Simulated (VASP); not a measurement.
Write the native input for VASP 6.6.1 that does the following.

```
Task                   : single point
Functional             : PBEsol
Potentials or basis    : VASP PAW PBE potentials, release 64 (Si, S)
Cutoff                 : 500 eV
k mesh                 : 6 × 6 × 6
Occupations            : gaussian, width 0.02 eV
Spin                   : no spin polarisation
Dipole correction      : no
Further INCAR settings : ALGO = Normal; EDIFF = 1e-06; NBANDS = 25
```

The structure of SiS2 lies in POSCAR:

```
SiS2
1.0
   -2.5405069555      2.5405069555      4.4382054478
    2.5405069555     -2.5405069555      4.4382054478
    2.5405069555      2.5405069555     -4.4382054478
Si S
2 4
Direct
    0.0000000000      0.0000000000      0.0000000000
    0.7500000000      0.2500000000      0.5000000000
    0.3750000000      0.3790725769      0.5040725769
    0.6209274231      0.1250000000     -0.0040725769
    0.8750000000      0.8709274231      0.4959274231
    0.1290725769      0.6250000000      1.0040725769
```

These files were run (other wordings do the same):

INCAR

```
PREC = Accurate
ENCUT = 500
EDIFF = 1E-6
ISMEAR = 0
SIGMA = 0.02
LREAL = F
LASPH = T
NELM = 120
ALGO = Normal
ISIF = 2
LWAVE = F
LCHARG = F
GGA = PS
NBANDS = 25
GGA_COMPAT = F
```

KPOINTS

```
regular mesh
0
Gamma
  6 6 6
```

Potentials or basis: VASP PAW PBE potentials, release 64 (Si, S).

The run is started by

```bash
$ cat potpaw_PBE.64/Si/POTCAR potpaw_PBE.64/S/POTCAR > POTCAR
$ mpirun -np 1 vasp_std > vasp.out
```

It gave:

```json
{"Pressure": "4.1 GPa", "Largest force": "0.013 eV/Å", "Band gap on the k mesh": "2.21 eV"}
```

Caveat: the cell stands under pressure; the PAW data sets were made with another functional, which shifts forces and pressure a little.

It took 3.3 min on 1 thread of AMD EPYC 7R13, on a shared host, peak memory 0.24 GiB.
